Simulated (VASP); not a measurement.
Wanted: the native input for a VASP 6.6.1 run.

| Item | Value |
| --- | --- |
| Task | single point |
| Functional | PBEsol |
| Potentials or basis | VASP PAW PBE potentials, release 64 (O) |
| Cutoff | 600 eV |
| k mesh | 7 × 7 × 5 |
| Occupations | fermi-dirac, width 0.1 eV |
| Spin | no spin polarisation |
| Dipole correction | no |
| Further INCAR settings | ALGO = Normal; EDIFF = 1e-06; NBANDS = 13 |

The structure of O lies in POSCAR:

```
O
1.0
    2.9254983266     -1.7056148240      0.0000000000
    2.9254983266      1.7056148240      0.0000000000
   -2.4567132087      0.0000000000      3.7418206658
O
2
Direct
    0.0254540000      0.0254540000      0.1555740000
    0.9745460000      0.9745460000      0.8444260000
```

One way to write it, as run:

INCAR

```
SYSTEM = O
ALGO = Normal
EDIFF = 1E-6
ENCUT = 600
GGA = PS
GGA_COMPAT = .False.
ISIF = 2
ISMEAR = -1
LASPH = .True.
LCHARG = .False.
LREAL = .False.
LWAVE = .False.
NBANDS = 13
NELM = 120
PREC = Accurate
SIGMA = 0.1
```

KPOINTS

```
k-points
0
Gamma
  7 7 5
  0 0 0
```

Potentials or basis: VASP PAW PBE potentials, release 64 (O).

The run is started by

```bash
$ cat potpaw_PBE.64/O/POTCAR > POTCAR
$ mpirun -np 1 vasp_std > vasp.out
```

Results of the run:

```json
{"Pressure": "-4.8 GPa", "Largest force": "1.783 eV/Å", "Band gap on the k mesh": "zero (bands 6 and 7 overlap by 0.24 eV)"}
```

Caveat: the standard files for N, O and F lose accuracy on very short bonds; spin is off for a triplet molecule; the stress differs along the axes, from -10 to -2 GPa; this functional lacks dispersion, which holds the molecules together, so the pressure and a relaxed volume are unreliable; the PAW data sets were made with another functional, which shifts forces and pressure a little.

It took 26 s on 1 thread of Intel Xeon 8481C, on a shared host, peak memory 0.18 GiB.
